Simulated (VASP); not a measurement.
Crystal: BaTiO3.

```
Ba Ti O
1.0
     4.06044    0.01095   -0.01066
     0.01095    4.06203   -0.01080
    -0.01066   -0.01080    4.05841
Ba Ti O
1 1 3
Direct
  0.50923 0.50933 0.49091
  0.02350 0.02368 0.97674
  0.48200 0.99261 0.00732
  0.99270 0.48183 0.00726
  0.99256 0.99254 0.51777
```

Base run:

```yaml
Program: VASP 6.6.1
Functional: PBE
Potentials_or_basis: VASP PAW PBE potentials, release 64 (Ba_sv, Ti_sv, O)
Cutoff: 600 eV
k_mesh: 6 × 6 × 6
Occupations: gaussian, width 0.05 eV
Spin: no spin polarisation
Hubbard_terms: Ti d U = 5.0 eV
```

Its results: band gap on the k mesh 3.08 eV (least direct gap 3.63 eV); pressure 5.5 GPa; largest force 1.519 eV/Å.

Problem. The run is repeated on the same cell with these changes: hubbard terms from Ti d U = 5.0 eV to none. What comes out?

Solution. Band gap on the k mesh 2.58 eV (least direct gap 3.12 eV); pressure 1.4 GPa; largest force 0.081 eV/Å.

The U term pushes filled and empty states of the shell apart.

Caveats: spin-orbit coupling is left out, which moves the levels of the heavy elements; the cell stands under pressure (at least some runs); forces of over 1 eV/Å act on the atoms, so gaps and moduli don't describe the material at rest (at least some runs).

A k mesh can miss the band edges.

Wall time of the runs with 5 atoms in the input: PBE single point, 4.2 min; PBE+U single point, 6 min. They ran on one MPI rank of virtual AMD Turin. Launch command: `mpirun -np 1 vasp_std > vasp.out`. The times give a sense of scale, and aren't a controlled comparison. The hosts were shared with other jobs.
